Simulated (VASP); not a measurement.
# Mo12HS23 (a cell with a defect) in VASP: a series of runs, part 2 of 3

VASP 6.6.1. The steps go on from the part before.

## (3) Electric field gradients, PBE

Input file INCAR:

```
PREC = Accurate
ENCUT = 520
EDIFF = 1E-8
ISMEAR = -4
SIGMA = 0.1
LREAL = Auto
LASPH = T
NELM = 100
ALGO = Normal
ISIF = 2
LWAVE = F
LCHARG = F
GGA = PE
LEFG = T
NELECT = 306.0
NBANDS = 178
LUSENCCL = F
```

Input file KPOINTS:

```
regular mesh
0
Gamma
  3 4 2
```

Input file POSCAR:

```
Mo12HS23
1.0
    9.5070000000      0.0000000000      0.0000000000
   -3.1690000000      5.4888690092      0.0000000000
    0.0000000000      0.0000000000     12.3240000000
Mo H S
12 1 23
Direct
    0.1111111111      0.3333333334      0.2500000000
    0.1111111111      0.8333333334      0.2500000000
    0.4444444444      0.3333333334      0.2500000000
    0.4444444444      0.8333333334      0.2500000000
    0.7777777778      0.3333333334      0.2500000000
    0.7777777778      0.8333333334      0.2500000000
    0.2222222222      0.1666666666      0.7500000000
    0.2222222222      0.6666666666      0.7500000000
    0.5555555556      0.1666666666      0.7500000000
    0.5555555556      0.6666666666      0.7500000000
    0.8888888889      0.1666666666      0.7500000000
    0.8888888889      0.6666666666      0.7500000000
    0.1111111111      0.3333333334      0.6230000000
    0.1111111111      0.8333333334      0.6230000000
    0.4444444444      0.3333333334      0.6230000000
    0.4444444444      0.8333333334      0.6230000000
    0.7777777778      0.3333333334      0.6230000000
    0.7777777778      0.8333333334      0.6230000000
    0.2222222222      0.1666666666      0.1230000000
    0.2222222222      0.6666666666      0.1230000000
    0.5555555556      0.1666666666      0.1230000000
    0.5555555556      0.6666666666      0.1230000000
    0.8888888889      0.1666666666      0.1230000000
    0.8888888889      0.6666666666      0.1230000000
    0.1111111111      0.3333333334      0.8770000000
    0.1111111111      0.8333333334      0.8770000000
    0.4444444444      0.3333333334      0.8770000000
    0.4444444444      0.8333333334      0.8770000000
    0.7777777778      0.3333333334      0.8770000000
    0.7777777778      0.8333333334      0.8770000000
    0.2222222222      0.1666666666      0.3770000000
    0.2222222222      0.6666666666      0.3770000000
    0.5555555556      0.1666666666      0.3770000000
    0.5555555556      0.6666666666      0.3770000000
    0.8888888889      0.1666666666      0.3770000000
    0.8888888889      0.6666666666      0.3770000000
```

Potentials or basis: VASP PAW PBE potentials, release 64 (Mo_sv, H, S).

Run with:

```bash
> cat potpaw_PBE.64/Mo_sv/POTCAR potpaw_PBE.64/H/POTCAR potpaw_PBE.64/S/POTCAR > POTCAR
> mpirun -np 1 vasp_std > vasp.out
```

OUTCAR:

```text
PREC = Accurate
   ENCUT = 520
   EDIFF = 1E-8
   ISMEAR = -4
   LREAL = Auto
   LASPH = T
   NELM = 100
   ISIF = 2
   GGA = PE
   NELECT = 306.0

 ion  position               nearest neighbor table
   1  0.111  0.333  0.250-  20 2.41  32 2.41  23 2.41  35 2.41  19 2.41  31 2.41   3 3.17   5 3.17
                             4 3.17   6 3.17   2 3.17   2 3.17
   2  0.111  0.833  0.250-  19 2.41  31 2.41  24 2.41  36 2.41  32 2.41  20 2.41   4 3.17   6 3.17
                             3 3.17   5 3.17   1 3.17   1 3.17
   3  0.444  0.333  0.250-  22 2.41  34 2.41  31 2.41  19 2.41  33 2.41  21 2.41   1 3.17   2 3.17
                             4 3.17   4 3.17   6 3.17   5 3.17
   4  0.444  0.833  0.250-  21 2.41  33 2.41  32 2.41  20 2.41  22 2.41  34 2.41   2 3.17   1 3.17
                             3 3.17   3 3.17   5 3.17   6 3.17
   5  0.778  0.333  0.250-  24 2.41  36 2.41  33 2.41  21 2.41  35 2.41  23 2.41   1 3.17   2 3.17
                             6 3.17   6 3.17   4 3.17   3 3.17
[... 2757 lines left out ...]
----------------------------------------------------------------------
 ion       V_xx      V_yy      V_zz     asymmetry (V_yy - V_xx)/ V_zz
----------------------------------------------------------------------
   1      38.204    38.138   -76.341       0.001
   2      38.323    37.770   -76.094       0.007
   3      38.116    37.712   -75.828       0.005
   4      38.020    37.634   -75.653       0.005
   5      38.016    37.803   -75.819       0.003
   6      38.009    37.739   -75.748       0.004
[... 28 lines left out ...]
  35      25.929    25.167   -51.097       0.015
  36      23.664    23.339   -47.003       0.007
----------------------------------------------------------------------

           NMR quadrupolar parameters

 Cq : quadrupolar parameter    Cq=e*Q*V_zz/h
 eta: asymmetry parameters     (V_yy - V_xx)/ V_zz
 Q  : nuclear electric quadrupole moment in mb (millibarn)
----------------------------------------------------------------------
 ion       Cq(MHz)       eta       Q (mb)
----------------------------------------------------------------------
   1      -0.185       0.001       1.000
   2      -0.184       0.007       1.000
   3      -0.183       0.005       1.000
   4      -0.183       0.005       1.000
   5      -0.183       0.003       1.000
   6      -0.183       0.004       1.000
[... 28 lines left out ...]
  35      -0.124       0.015       1.000
  36      -0.114       0.007       1.000
----------------------------------------------------------------------
```

OSZICAR:

```text
N       E                     dE             d eps       ncg     rms          rms(c)
DAV:   1     0.295722285418E+04    0.29572E+04   -0.17106E+05  5552   0.164E+03
DAV:   2    -0.535504551639E+02   -0.30108E+04   -0.29322E+04  5936   0.419E+02
DAV:   3    -0.275980345587E+03   -0.22243E+03   -0.21908E+03  6272   0.965E+01
[... 14 lines left out ...]
DAV:  18    -0.265214046749E+03   -0.43046E-05   -0.80939E-06  6216   0.812E-03    0.132E-02
DAV:  19    -0.265214048618E+03   -0.18686E-05   -0.36153E-06  5758   0.583E-03    0.524E-03
DAV:  20    -0.265214048513E+03    0.10495E-06   -0.10750E-06  6416   0.407E-03    0.349E-03
DAV:  21    -0.265214048343E+03    0.16942E-06   -0.27251E-07  6068   0.178E-03    0.228E-03
DAV:  22    -0.265214048335E+03    0.81000E-08   -0.91818E-08  5520   0.103E-03
   1 F= -.26521405E+03 E0= -.26521405E+03  d E =0.000000E+00
```

stdout:

```text
Offloading initialized ...    1 GPUs detected
 POSCAR found type information on POSCAR MoH S
 POSCAR found :  3 types and      36 ions
 scaLAPACK will be used selectively (only on CPU)
 LDA part: xc-table for (Slater+PW92), standard interpolation
 POSCAR, INCAR and KPOINTS ok, starting setup
 FFT: planning ... GRIDC
 FFT: planning ... GRID_SOFT
 FFT: planning ... GRID
 WAVECAR not read
 entering main loop
 the old and the new charge density differ
 old charge density:   307.00000 new  306.00000
    0.809E+01
ion   1
     0.0000532    -0.0091548    -0.0013144    -1.2550586    -0.0023246    -0.0125812
     0.0000733    -0.0091548    -0.0013144    -1.2550586    -0.0023246    -0.0125812
     0.0001009    -0.0091548    -0.0013144    -1.2550585    -0.0023246    -0.0125812
     0.0001390    -0.0091548    -0.0013144    -1.2550584    -0.0023246    -0.0125812

     0.0000532    -0.0120751     0.0000060    60.7593218    -0.0146341    -0.0282870
     0.0000733    -0.0120735     0.0000045    60.7568358    -0.0146361    -0.0282871
     0.0001009    -0.0120707     0.0000020    60.7529145    -0.0146393    -0.0282869
     0.0001390    -0.0120659    -0.0000020    60.7467633    -0.0146445    -0.0282864
[... 100 lines left out ...]
ion  11
     0.0000532     2.5587251     1.7647353    -0.2336063     3.0107938     1.4664243
     0.0000733     2.5587251     1.7647353    -0.2336063     3.0107938     1.4664243
     0.0001009     2.5587250     1.7647353    -0.2336063     3.0107937     1.4664242
     0.0001390     2.5587249     1.7647353    -0.2336062     3.0107937     1.4664242

     0.0000532    -7.4421646    46.3638952    38.1720203    79.7339381    -4.4611955
     0.0000733    -7.4413936    46.3625742    38.1706885    79.7316441    -4.4607332
     0.0001009    -7.4401893    46.3604815    38.1685954    79.728
```

It took 8.2 min on 1 × NVIDIA H100 80GB with 1 thread of AMD EPYC 7R13 (Zen 3), shared host; peak memory 2.2 GiB.

Results:

* Free energy: -265.2140 eV
* Largest force: 1.707 eV/Å
* Largest electric field gradient by atom: Mo -76.3, -76.1, -75.8, -75.7, -111.1, -110.4, -78.3, -85.2, -115.0, -91.8 (each value once); H -0.4; S -38.5, -45.5, -45.2, -44.6, -44.8, -49.5, -49.4, -46.3, -67.3, -60.1, -59.1, -59.9, -59.4, -50.8, -50.6, -47.5, -51.1, -47.0 (each value once) V/Å²

Forces on the atoms (eV/Å):
```
Mo  -0.005 -0.003 -0.003
Mo   0.006  0.004  0.012
Mo  -0.005 -0.004  0.026
Mo  -0.007 -0.004  0.031
Mo   0.006  0.000  0.027
Mo  -0.003  0.004  0.026
Mo  -0.450  0.271 -0.421
Mo   0.031 -0.526 -0.428
Mo  -0.008  0.039 -0.313
Mo  -0.332 -0.205 -0.247
Mo   0.423  0.234 -0.387
Mo   0.361  0.194 -0.202
H    0.011  0.024  1.707
S   -0.019 -0.008  0.170
S   -0.261  0.026  0.141
S   -0.114 -0.248  0.113
S    0.266 -0.008  0.138
S    0.119  0.231  0.104
S    0.002  0.000  0.105
S    0.000  0.002  0.104
S    0.000 -0.001  0.104
S    0.004  0.003  0.107
S    0.000  0.000  0.105
S   -0.003 -0.002  0.109
S    0.025  0.017 -0.536
S    0.324  0.185 -0.020
S   -0.182 -0.231  0.019
S   -0.251 -0.031  0.015
S    0.150 -0.217  0.012
S   -0.093  0.255 -0.023
S   -0.017  0.011 -0.089
S   -0.005 -0.023 -0.092
S   -0.001  0.001 -0.108
S   -0.003 -0.003 -0.111
S    0.019  0.014 -0.095
S    0.010  0.002 -0.102
```

Electric field gradients, principal values (V/Å²):
```tsv
atom	least	middle	greatest (by size)
1 Mo	38.138	38.204	-76.341
2 Mo	37.770	38.323	-76.094
3 Mo	37.712	38.116	-75.828
4 Mo	37.634	38.020	-75.653
5 Mo	37.803	38.016	-75.819
6 Mo	37.739	38.009	-75.748
7 Mo	11.071	100.026	-111.097
8 Mo	10.596	99.841	-110.437
9 Mo	36.164	42.152	-78.316
10 Mo	41.770	43.422	-85.192
11 Mo	14.561	100.484	-115.045
12 Mo	45.320	46.484	-91.803
13 H	0.168	0.249	-0.417
14 S	9.685	28.805	-38.490
15 S	15.599	29.877	-45.476
16 S	17.386	27.796	-45.183
17 S	17.213	27.410	-44.624
18 S	16.775	28.044	-44.819
19 S	24.693	24.808	-49.501
20 S	24.724	24.825	-49.549
21 S	24.708	24.836	-49.545
22 S	24.589	24.891	-49.480
23 S	24.721	24.784	-49.505
24 S	24.626	24.751	-49.378
25 S	22.968	23.346	-46.314
26 S	18.131	49.160	-67.291
27 S	14.789	45.282	-60.071
28 S	14.573	44.574	-59.146
29 S	14.053	45.868	-59.921
30 S	14.879	44.561	-59.441
31 S	25.031	25.747	-50.778
32 S	24.938	25.697	-50.636
33 S	23.713	23.762	-47.475
34 S	23.578	23.927	-47.505
35 S	25.167	25.929	-51.097
36 S	23.339	23.664	-47.003
```

Caveat: the cell carries a net charge on a neutralising background, which shifts energy and pressure; without QUAD_EFG the Cq values of the log hold for a quadrupole moment of 1 mb, not for the nuclei; tetrahedron occupations give inexact forces and stress in metals.

(Part 2 of 3 ends here.)
